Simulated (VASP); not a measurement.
# AcO in VASP: notebook

Runs on AcO. Level: LDA. Tasks: single point.

Everything below comes from runs of VASP 6.6.1. Logs are shortened: lines on timing, memory, paths and dates and some standing lists are left out, and cuts for length are marked.

**1. The cell of the first run**

The structure is cubic, space group F-43m (No. 216). The conventional cell has a = 5.731 Å, b = 5.731 Å, c = 5.731 Å, α = 90.00°, β = 90.00°, γ = 90.00°. Ac (site symmetry -43m) has 4 O at 2.48 Å within 3.3 Å. O (site symmetry -43m) has 4 Ac at 2.48 Å within 3.3 Å.

**2. Single point, LDA**

Input file INCAR:

```
SYSTEM = AcO
PREC = Accurate
ENCUT = 520
EDIFF = 1E-6
ISMEAR = 0
SIGMA = 0.05
LREAL = .FALSE.
LASPH = .TRUE.
NELM = 100
ALGO = Normal
ISIF = 2
LWAVE = .FALSE.
LCHARG = .TRUE.
GGA = CA
LELF = .TRUE.
LVHAR = .TRUE.
NBANDS = 16
```

Input file KPOINTS:

```
regular mesh
0
G
  10 10 10
  0 0 0
```

Input file POSCAR:

```
AcO
1.0
    0.0000000000      2.8656986358      2.8656986358
    2.8656986358      0.0000000000      2.8656986358
    2.8656986358      2.8656986358      0.0000000000
Ac O
1 1
Direct
    0.0000000000      0.0000000000      0.0000000000
    0.2500000000      0.2500000000      0.2500000000
```

Potentials or basis: VASP PAW LDA potentials, release 64 (Ac, O).

Started as:

```sh
$ cat potpaw_LDA.64/Ac/POTCAR potpaw_LDA.64/O/POTCAR > POTCAR
$ mpirun -np 1 vasp_std > vasp.out
```

OUTCAR:

```text
SYSTEM = AcO
   PREC = Accurate
   ENCUT = 520
   EDIFF = 1E-6
   ISMEAR = 0
   LREAL = .FALSE.
   LASPH = .TRUE.
   NELM = 100
   ISIF = 2
   GGA = CA

 ion  position               nearest neighbor table
   1  0.000  0.000  0.000-   2 2.48   2 2.48   2 2.48   2 2.48
   2  0.250  0.250  0.250-   1 2.48   1 2.48   1 2.48   1 2.48

  LATTYP: Found a face centered cubic cell.
 ALAT       =     5.7313972716

  Lattice vectors:

 A1 = (   0.0000000000,   2.8656986358,   2.8656986358)
 A2 = (   2.8656986358,   0.0000000000,   2.8656986358)
 A3 = (   2.8656986358,   2.8656986358,   0.0000000000)

Analysis of symmetry for initial positions (statically):
=====================================================================
 Subroutine PRICEL returns:
 Original cell was already a primitive cell.

 Routine SETGRP: Setting up the symmetry group for a
 face centered cubic supercell.

 Subroutine GETGRP returns: Found 24 space group operations
 (whereof 24 operations were pure point group operations)
 out of a pool of 48 trial point group operations.

The static configuration has the point symmetry T_d .

Analysis of symmetry for dynamics (positions and initial velocities):
=====================================================================
 Subroutine PRICEL returns:
 Original cell was already a primitive cell.

 Routine SETGRP: Setting up the symmetry group for a
 face centered cubic supercell.

 Subroutine GETGRP returns: Found 24 space group operations
 (whereof 24 operations were pure point group operations)
 out of a pool of 48 trial point group operations.

The dynamic configuration has the point symmetry T_d .

 Subroutine INISYM returns: Found 24 space group operations
 (whereof 24 operations are pure point group operations),
 and found     1 'primitive' translations

----------------------------------------------------------------------------------------

                                     Primitive cell

  volume of cell :      47.0675

  direct lattice vectors                    reciprocal lattice vectors
     0.000000000  2.865698636  2.865698636    -0.174477523  0.174477523  0.174477523
     2.865698636  0.000000000  2.865698636     0.174477523 -0.174477523  0.174477523
     2.865698636  2.865698636  0.000000000     0.174477523  0.174477523 -0.174477523

  length of vectors
     4.052709876  4.052709876  4.052709876     0.302203935  0.302203935  0.302203935

  position of ions in fractional coordinates (direct lattice)
     0.000000000  0.000000000  0.000000000
     0.250000000  0.250000000  0.250000000

  ion indices of the primitive-cell ions
   primitive index   ion index
                 1           1
                 2           2

----------------------------------------------------------------------------------------

 KPOINTS: regular mesh

Automatic generation of k-mesh.
 Grid dimensions read from file:
 generate k-points for:   10   10   10

 Generating k-lattice:

  Cartesian coordinates                     Fractional coordinates (reciprocal lattice)
    -0.017447752  0.017447752  0.017447752     0.100000000  0.000000000  0.000000000
     0.017447752 -0.017447752  0.017447752     0.000000000  0.100000000  0.000000000
     0.017447752  0.017447752 -0.017447752     0.000000000  0.000000000  0.100000000

  Length of vectors
     0.030220393  0.030220393  0.030220393

  Shift w.r.t. Gamma in fractional coordinates (k-lattice)
     0.000000000  0.000000000  0.000000000

 Subroutine IBZKPT returns following result:
 ===========================================

 Found     47 irreducible k-points:

 Following reciprocal coordinates:
            Coordinates               Weight
  0.000000  0.000000  0.000000      1.000000
  0.100000  0.000000  0.000000      8.000000
  0.200000  0.000000  0.000000      8.000000
  0.300000  0.000000  0.000000      8.000000
  0.400000  0.000000  0.000000      8.000000
  0.500000  0.000000  0.000000      4.000000
[... 16 lines left out ...]
  0.300000  0.300000  0.000000      6.000000
  0.400000  0.300000  0.000000     24.000000
 [... further k-points ...]
   k-points           NKPTS =     47   k-points in BZ     NKDIM =     47   number of bands    NBANDS=     16
   number of dos      NEDOS =    301   number of ions     NIONS =      2
   total plane-waves  NPLWV =  27000
   dimension x,y,z NGX =    30 NGY =   30 NGZ =   30
   dimension x,y,z NGXF=    60 NGYF=   60 NGZF=   60
   ions per type =               1   1
   NGX,Y,Z   is equivalent  to a cutoff of  12.31, 12.31, 12.31 a.u.
   NGXF,Y,Z  is equivalent  to a cutoff of  24.61, 24.61, 24.61 a.u.
 SYSTEM =  AcO
   PREC   = accura    normal or accurate (medium, high low for compatibility)
   ISTART =      0    job   : 0-new  1-cont  2-samecut
   ICHARG =      2    charge: 1-file 2-atom 10-const
   ISPIN  =      1    spin polarized calculation?
   LNONCOLLINEAR =      F non collinear calculations
   LSORBIT =      F    spin-orbit coupling
   LASPH  =      T    aspherical Exc in radial PAW
   ENCUT  =  520.0 eV  38.22 Ry    6.18 a.u.   7.54  7.54  7.54*2*pi/ulx,y,z
   NELM   =    100;   NELMIN=  2; NELMDL= -5     # of ELM steps
   EDIFF  = 0.1E-05   stopping-criterion for ELM
   LREAL  =      F    real-space projection
   EDIFFG = 0.1E-04   stopping-criterion for IOM
   NSW    =      0    number of steps for IOM
   IBRION =     -1    ionic relax: 0-MD 1-quasi-New 2-CG
   NFREE  =      0    steps in history (QN), initial steepest desc. (CG)
   ISIF   =      2    stress and relaxation
   ISYM   =      2    0-nonsym 1-usesym 2-fastsym
   POTIM  = 0.5000    time-step for ionic-motion
   TEBEG  =    0.0;   TEEND  =   0.0 temperature during run
   PSTRESS=    0.0 pullay stress
   NELECT =      17.0000    total number of electrons
   NUPDOWN=      -1.0000    fix difference up-down
   EMIN   =  10.00;   EMAX   =-10.00  energy-range for DOS
[... 5 lines left out ...]
     AMIX     =   0.40;   BMIX     =  1.00
     AMIX_MAG =   1.60;   BMIX_MAG =  1.00
  volume/ion in A,a.u.               =      23.53       158.81
  Fermi-wavevector in a.u.,A,eV,Ry     =   1.165871  2.203177 18.493800  1.359256
  Thomas-Fermi vector in A             =   2.302392
   LORBIT       =      0    0 simple, 1 ext, 2 COOP (PROOUT), +10 PAW based schemes
   GGA     = CA    functional components
   LHFCALC =     F    Hartree Fock is set to
   AEXX    =    0.0000 exact exchange contribution
   IVDW    =     0    specifies the selected vdW correction
   LEPSILON=     F    determine dielectric tensor
   LRPA    =     F    only Hartree local field effects (RPA)
 non-spin polarized calculation
 Gauss-broadening in eV      SIGMA  =   0.05
  energy-cutoff  :      520.00
  volume of cell :       47.07
 maximum number of plane-waves:      1295
   NGX = 15   NGY = 15   NGZ = 15

 number of electron      17.0000005 magnetization

 Free energy of the ion-electron system (eV)
  ---------------------------------------------------
  ext. energy  EPLUGINS =         0.00000000
  ---------------------------------------------------
  free energy    TOTEN  =       -15.42257056 eV

  energy without entropy =      -15.41803089  energy(sigma->0) =      -15.42030073

 E-fermi :   7.0892     XC(G=0): -10.2254

 val. band max:        7.0873588065   @ k =  -0.3000   0.4000   0.1000
 cond. band min:       7.0919274014   @ k =   0.5000   0.3000   0.0000
 fundamental gap:      0.0045685949
 Fermi energy:         7.0891726250

 k-point     1 :       0.0000    0.0000    0.0000
  band No.  band energies     occupation
      1     -28.3690      2.00000
      2     -11.9085      2.00000
      3      -7.8071      2.00000
      4      -7.8071      2.00000
      5      -7.8071      2.00000
      6       1.3387      2.00000
[... 8 lines left out ...]
     15      12.6047      0.00000
     16      13.0130      0.00000

 k-point     2 :       0.1000    0.0000    0.0000
  band No.  band energies     occupation
      1     -28.3584      2.00000
      2     -12.0139      2.00000
      3      -7.8319      2.00000
      4      -7.8319      2.00000
      5      -7.7833      2.00000
      6       1.3310      2.00000
[... 8 lines left out ...]
     15      12.7522      0.00000
     16      12.9826      0.00000

 k-point     3 :       0.2000    0.0000    0.0000
  band No.  band energies     occupation
      1     -28.3305      2.00000
      2     -12.2735      2.00000
      3      -7.8954      2.00000
      4      -7.8954      2.00000
      5      -7.7438      2.00000
      6       1.4454      2.00000
[... 8 lines left out ...]
     15      12.8547      0.00000
     16      12.8610      0.00000

 k-point     4 :       0.3000    0.0000    0.0000
  band No.  band energies     occupation
      1     -28.2956      2.00000
      2     -12.5687      2.00000
      3      -7.9715      2.00000
      4      -7.9715      2.00000
      5      -7.7307      2.00000
      6       1.7147      2.00000
[... 8 lines left out ...]
     15      12.5178      0.00000
     16      12.6417      0.00000

 k-point     5 :       0.4000    0.0000    0.0000
  band No.  band energies     occupation
      1     -28.2671      2.00000
      2     -12.7913      2.00000
      3      -8.0312      2.00000
      4      -8.0312      2.00000
      5      -7.7418      2.00000
      6       1.8388      2.00000
[... 8 lines left out ...]
     15      12.6093      0.00000
     16      12.6514      0.00000

 k-point     6 :       0.5000    0.0000    0.0000
  band No.  band energies     occupation
      1     -28.2562      2.00000
      2     -12.8732      2.00000
      3      -8.0536      2.00000
      4      -8.0536      2.00000
      5      -7.7502      2.00000
      6       1.8829      2.00000
[... 8 lines left out ...]
     15      12.6530      0.00000
     16      12.6530      0.00000

 k-point     7 :       0.1000    0.1000    0.0000
  band No.  band energies     occupation
      1     -28.3549      2.00000
      2     -12.0471      2.00000
      3      -7.8731      2.00000
      4      -7.8731      2.00000
      5      -7.7102      2.00000
      6       1.2060      2.00000
[... 8 lines left out ...]
     15      12.8032      0.00000
     16      12.9791      0.00000

 k-point     8 :       0.2000    0.1000    0.0000
  band No.  band energies     occupation
      1     -28.3327      2.00000
      2     -12.2497      2.00000
      3      -7.9609      2.00000
      4      -7.9490      2.00000
      5      -7.6157      2.00000
      6       1.1837      2.00000
[... 8 lines left out ...]
     15      12.8402      0.00000
     16      12.8549      0.00000

 k-point     9 :       0.3000    0.1000    0.0000
  band No.  band energies     occupation
      1     -28.3002      2.00000
      2     -12.5236      2.00000
      3      -8.1003      2.00000
      4      -8.0288      2.00000
      5      -7.5221      2.00000
      6       1.3484      2.00000
[... 8 lines left out ...]
     15      12.5201      0.00000
     16      12.5807      0.00000
[... 172 lines left out ...]
 k-point    19 :       0.5000    0.2000    0.0000
  band No.  band energies     occupation
      1     -28.2433      2.00000
      2     -12.9195      2.00000
      3      -8.5861      2.00000
      4      -8.1917      2.00000
      5      -7.1278      2.00000
      6       1.5251      2.00000
[... 8 lines left out ...]
     15      12.5683      0.00000
     16      12.6111      0.00000

 k-point    20 :      -0.4000    0.2000    0.0000
  band No.  band energies     occupation
      1     -28.2410      2.00000
      2     -12.9326      2.00000
      3      -8.6663      2.00000
      4      -8.1429      2.00000
      5      -7.1081      2.00000
      6       1.7035      2.00000
[... 8 lines left out ...]
     15      12.4706      0.00000
     16      12.7278      0.00000

 k-point    21 :      -0.3000    0.2000    0.0000
  band No.  band energies     occupation
      1     -28.2565      2.00000
      2     -12.8294      2.00000
      3      -8.6045      2.00000
      4      -8.0566      2.00000
      5      -7.1821      2.00000
      6       1.6979      2.00000
[... 8 lines left out ...]
     15      12.3798      0.00000
     16      12.8080      0.00000

 k-point    22 :      -0.2000    0.2000    0.0000
  band No.  band energies     occupation
      1     -28.2836      2.00000
      2     -12.6416      2.00000
      3      -8.4079      2.00000
      4      -7.9640      2.00000
      5      -7.3483      2.00000
      6       1.5366      2.00000
[... 8 lines left out ...]
     15      12.2285      0.00000
     16      12.9164      0.00000

 k-point    23 :       0.3000    0.3000    0.0000
  band No.  band energies     occupation
      1     -28.2713      2.00000
      2     -12.7278      2.00000
      3      -8.2324      2.00000
      4      -8.2324      2.00000
      5      -7.3095      2.00000
      6       0.9300      2.00000
[... 8 lines left out ...]
     15      12.5156      0.00000
     16      12.5156      0.00000

 k-point    24 :       0.4000    0.3000    0.0000
  band No.  band energies     occupation
      1     -28.2487      2.00000
      2     -12.8812      2.00000
      3      -8.3946      2.00000
      4      -8.2999      2.00000
      5      -7.1844      2.00000
      6       1.0054      2.00000
[... 8 lines left out ...]
     15      12.3985      0.00000
     16      12.5283      0.00000

 [... further k-points ...]
[... 5 lines left out ...]
  --------------------------------------------------------------------------------------
  -------------------------------------------------------------------------------------
  Total        0.3860808      0.3860808      0.3860808      0.0000000      0.0000000      0.0000000
  in kB       13.1421754     13.1421754     13.1421754      0.0000000      0.0000000      0.0000000
  external PRESSURE =      13.1421754 kB  Pullay stress =       0.0000000 kB

 VOLUME and BASIS-vectors are now :
 -----------------------------------------------------------------------------
  energy-cutoff  :      520.00
  volume of cell :       47.07
      direct lattice vectors                 reciprocal lattice vectors
     0.000000000  2.865698636  2.865698636    -0.174477523  0.174477523  0.174477523
     2.865698636  0.000000000  2.865698636     0.174477523 -0.174477523  0.174477523
     2.865698636  2.865698636  0.000000000     0.174477523  0.174477523 -0.174477523

 POSITION                                       TOTAL-FORCE (eV/Angst)
 -----------------------------------------------------------------------------------
      0.00000      0.00000      0.00000         0.000000      0.000000      0.000000
      1.43285      1.43285      1.43285        -0.000000     -0.000000     -0.000000
 -----------------------------------------------------------------------------------
    total drift:                                0.000000      0.000000      0.000000

  FREE ENERGIE OF THE ION-ELECTRON SYSTEM (eV)
  ---------------------------------------------------
  free  energy   TOTEN  =       -15.4225705648 eV

  energy  without entropy=      -15.4180308915  energy(sigma->0) =      -15.42030073
```

Run time: 22 s. Hardware: 1 thread of Intel Xeon 6975P-C (Granite Rapids), shared host; peak memory 0.18 GiB.

Results:

| Item | Value |
| --- | --- |
| Free energy | -15.4226 eV |
| Pressure | 1.3 GPa |
| Band gap on the k mesh | zero (an odd number of electrons rules out a gap without spin polarisation) |

Caveat: spin-orbit coupling is left out, which moves the levels of the heavy elements; an odd number of electrons without spin polarisation forces a metal; a magnetic or distorted state may lie lower.

[end of part 1 of 2]
